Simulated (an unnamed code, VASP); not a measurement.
## One calculation of WS2, two programs

File INCAR:

```
PREC = Accurate
ENCUT = 520
EDIFF = 1E-6
ISMEAR = -1
SIGMA = 0.02
LREAL = F
LASPH = T
NELM = 150
ALGO = Normal
ISIF = 2
LWAVE = F
LCHARG = F
ISPIN = 2
MAGMOM = 2 2 0 0 0 0
LORBIT = 11
LMAXMIX = 4
GGA = PE
IBRION = 2
NSW = 80
EDIFFG = -0.02
KPAR = 8
```

Contents of KPOINTS:

```
Automatic mesh
0
Gamma
  16 16 4
```

File POSCAR:

```
WS2
1.0
    3.1532000000      0.0000000000      0.0000000000
   -1.5766000000      2.7307513032      0.0000000000
    0.0000000000      0.0000000000     12.6926900000
W S
2 4
Direct
    0.3333333333      0.6666666667      0.2500000000
    0.6666666667      0.3333333333      0.7500000000
    0.3333333333      0.6666666667      0.6220616243
    0.6666666667      0.3333333333      0.1220616243
    0.3333333333      0.6666666667      0.8779383757
    0.6666666667      0.3333333333      0.3779383757
```

Input for the unnamed code:

```yaml
crystal:
  lattice:
    - [3.1532, 0.0, 0.0]
    - [-1.5766, 2.7307513032, 0.0]
    - [0.0, 0.0, 12.69269]
  atoms:
    - { symbol: W, position: [0.3333333333, 0.6666666667, 0.25], spin: 2.0 }
    - { symbol: W, position: [0.6666666667, 0.3333333333, 0.75], spin: 2.0 }
    - { symbol: S, position: [0.3333333333, 0.6666666667, 0.6220616243] }
    - { symbol: S, position: [0.6666666667, 0.3333333333, 0.1220616243] }
    - { symbol: S, position: [0.3333333333, 0.6666666667, 0.8779383757] }
    - { symbol: S, position: [0.6666666667, 0.3333333333, 0.3779383757] }
magnetization:
  spin_polarized: true
kpoints:
  mp_grid: { grid: [16, 16, 4] }
scf:
  occupations: { method: fermi_dirac, width: 0.02 }
hamiltonian:
  xc: pbe
  pseudopotentials: { kind: paw }
output:
  forces: true
  stress: true
  populations: true
  efg: { quadrupole_moments_barn: { S: -0.0694 }, contact_densities: true }
relax:
  f_tol: 0.02
  max_steps: 60
```

Change from the starting cell: z stretched by +3 %, ions relaxed.

Alike in both runs: task relaxation of the atoms; functional PBE; k mesh 16 × 16 × 4; occupations fermi-dirac, width 0.02 eV; collinear spin.

```csv
,VASP,unnamed code
version,VASP 6.6.1,unnamed code
potentials or method,"VASP PAW PBE potentials, release 64 (W_sv, S)","plane-wave PAW, scalar-relativistic"
plane-wave cutoff (eV),520,420
valence electrons in the cell,52,52
```

|  | VASP | unnamed code | unnamed code less VASP |
| --- | --- | --- | --- |
| gap on the k mesh at the Fermi level, each at its own relaxed structure (eV) | 1.16 | 1.15 | -0.014 |
| net moment per atom (μB) | 0.00 | 0.00 | 0.000 |

The unnamed code's warnings: seeded moment not kept, stress scf threshold loose.

Neither program's run includes spin-orbit coupling.

How long it took:

|  | unnamed code | VASP |
| --- | --- | --- |
| wall time | 121 s | not given |
| run on | 1 thread | 8 cores (one MPI rank each) |
| processor | Intel Xeon Platinum 8488C (Sapphire Rapids) | Intel Xeon 6975P-C (Granite Rapids) |
| launch command | `dft run input.yaml --threads 1 --pin off --max-ram 3072MiB --backend cpu --events-out ev --progress --plain --runs-dir out` | `mpirun -np 8 vasp_std > vasp.out` |

Each run was timed once on a shared host, so it is rough. The unnamed code's time covers its whole relaxation, of 4 steps. The unnamed code was a development build.
